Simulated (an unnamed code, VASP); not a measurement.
Two plane-wave programs on Ti

INCAR

```
SYSTEM = Ti
ALGO = Fast
EDIFF = 1E-7
ENCUT = 520
GGA = CA
ISIF = 2
ISMEAR = 0
LASPH = .True.
LCHARG = .False.
LREAL = .False.
LWAVE = .False.
NBANDS = 12
NELM = 80
PREC = Accurate
SIGMA = 0.15
```

The input KPOINTS:

```
k-points
0
Gamma
  20 20 20
  0 0 0
```

Contents of POSCAR:

```
Ti
1.0
    0.0000000000      2.1055620664      2.0005340298
    1.9655246843      0.0000000000      2.0005340298
    1.9655246843      2.1055620664      0.0000000000
Ti
1
Direct
    0.0000000000      0.0000000000      0.0000000000
```

Input for the unnamed code:

```yaml
crystal:
  lattice:
    - [0.0, 2.1055620664, 2.0005340298]
    - [1.9655246843, 0.0, 2.0005340298]
    - [1.9655246843, 2.1055620664, 0.0]
  atoms:
    - { symbol: Ti, position: [0.0, 0.0, 0.0] }
basis:
  ecutwfc: 520.0
kpoints:
  mp_grid: { grid: [20, 20, 20] }
hamiltonian:
  xc: lda
  pseudopotentials: { kind: paw, paw: { folder: soft_1 } }
scf:
  occupations: { method: gaussian, width: 0.15 }
output:
  forces: true
  stress: true
  eigenvalues: true
```

Change from the starting cell: normal strain along x -0.0175, normal strain along y +0.0525.

Alike in both runs: task single point; functional LDA; k mesh 20 × 20 × 20; occupations gaussian, width 0.15 eV; no spin polarisation.

|  | VASP | unnamed code |
| --- | --- | --- |
| version | VASP 6.6.1 | unnamed code |
| potentials or method | VASP PAW LDA potentials, release 64 (Ti_sv), cutoff 520 eV | scalar-relativistic, plane waves, PAW |
| valence electrons in the cell | 12 | 12 |

|  | VASP | unnamed code | unnamed code less VASP |
| --- | --- | --- | --- |
| gap on the k mesh at the Fermi level (eV) | none | none | - |
| pressure (GPa) | -3.9 | -3.8 | +0.12 |
| traceless stress, the component that is largest in VASP (GPa) | -1.18 | -1.17 | +0.011 |

LDA's correlation is that of Perdew and Zunger in VASP and of Perdew and Wang (1992) in the unnamed code. A gap of «none» marks a metal or a gap that the smearing closes.

How long it took:

|  | unnamed code | VASP |
| --- | --- | --- |
| wall time | 5.7 s | not given |
| run on | 1 thread | 1 core |
| processor | AMD EPYC 9R45 (Zen 5) | Intel Xeon Platinum 8375C (Ice Lake) |
| launch command | `dft run input.yaml --threads 1 --pin off --max-ram 2048MiB --backend cpu --events-out ev --progress --plain --runs-dir out` | `mpirun -np 1 vasp_std > vasp.out` |

Each time is that of a single run on a host shared with other jobs, which can slow it. A run may also have computed things that aren't shown. The unnamed code was a development build.
